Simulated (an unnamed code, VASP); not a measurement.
## One calculation of MgI2, two programs

```
Mg I
1.0
     0.00000    3.84248    3.84248
     3.84248    0.00000    3.84248
     3.84248    3.84248    0.00000
Mg I
1 2
Direct
  0.00000 0.00000 0.00000
  0.25000 0.25000 0.25000
  0.75000 0.75000 0.75000
```

Change from the starting cell: hydrostatic strain +2.3%.

Alike in both runs: task single point; functional PBE; k mesh 6 × 6 × 6; occupations fermi-dirac, width 0.02 eV; no spin polarisation.

|  | VASP | unnamed code |
| --- | --- | --- |
| version | VASP 6.6.1 | unnamed code |
| potentials or method | VASP PAW PBE potentials, release 64 (Mg, I) | plane waves, PAW |
| plane-wave cutoff (eV) | 520 | 420 |
| valence electrons in the cell | 16 | 44 |

```tsv
	VASP	unnamed code	unnamed code less VASP
pressure (GPa)	-1.6	-1.5	+0.04
```

The functional is the same, so the differences come from potentials, cutoffs and numerics. VASP's potentials hold 16 valence electrons a cell and the unnamed code's 44, so a difference there can come from the potentials and not from the codes.

Spin-orbit coupling is off throughout.
